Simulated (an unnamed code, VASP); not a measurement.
## NaHfO: VASP beside the unnamed code

```xyz
6
Lattice="5.6065 0.0000 0.0000 0.0000 5.6065 0.0000 0.0000 0.0000 4.1704" Properties=species:S:1:pos:R:3 pbc="T T T"
Na    2.8032    2.8032    3.2006
Na    2.8032    2.8032    0.9699
Hf    2.8032    0.0000    2.0852
Hf    0.0000    2.8032    2.0852
O     2.8032    0.0000    0.0000
O     0.0000    2.8032    0.0000
```

Alike in both runs: functional PBE; k mesh 8 × 8 × 10; occupations gaussian, width 0.1 eV; no spin polarisation.

The unnamed code relaxed the structure, and its values are those at the end. VASP's run is a single point on that final structure, the one shown.

|  | VASP | unnamed code |
| --- | --- | --- |
| version | VASP 6.6.1 | unnamed code |
| potentials or method | VASP PAW PBE potentials, release 64 (Na_pv, Hf_pv, O) | scalar-relativistic, plane waves, PAW |
| plane-wave cutoff (eV) | 520 | 420 |
| valence electrons in the cell | 46 | 82 |

The unnamed code gave:

```
gap on the k mesh at the Fermi level (eV) : none
pressure (GPa)                            : 0.0
rms of the force components (eV/Å)        : 0.000
```

**Question.** What did VASP give for the same quantities?

**Answer.** gap on the k mesh at the Fermi level (eV): none; pressure (GPa): -0.5; rms of the force components (eV/Å): 0.007.

A gap of «none» marks a metal or a gap that the smearing closes. VASP's potentials hold 46 valence electrons a cell and the unnamed code's 82, so a difference there can come from the potentials and not from the codes.

Neither program's run includes spin-orbit coupling.

Run times:

- unnamed code: 139 s of wall time on 1 thread of an Intel Xeon Gold 6455B (Sapphire Rapids), started by `dft run input.yaml --threads 1 --pin off --max-ram 2560MiB --backend cpu --events-out ev --progress --plain --runs-dir out`.

Each run was timed once on a host shared with other jobs, which can slow it. The unnamed code's time covers its whole relaxation, of 8 steps. The unnamed code was a development build.
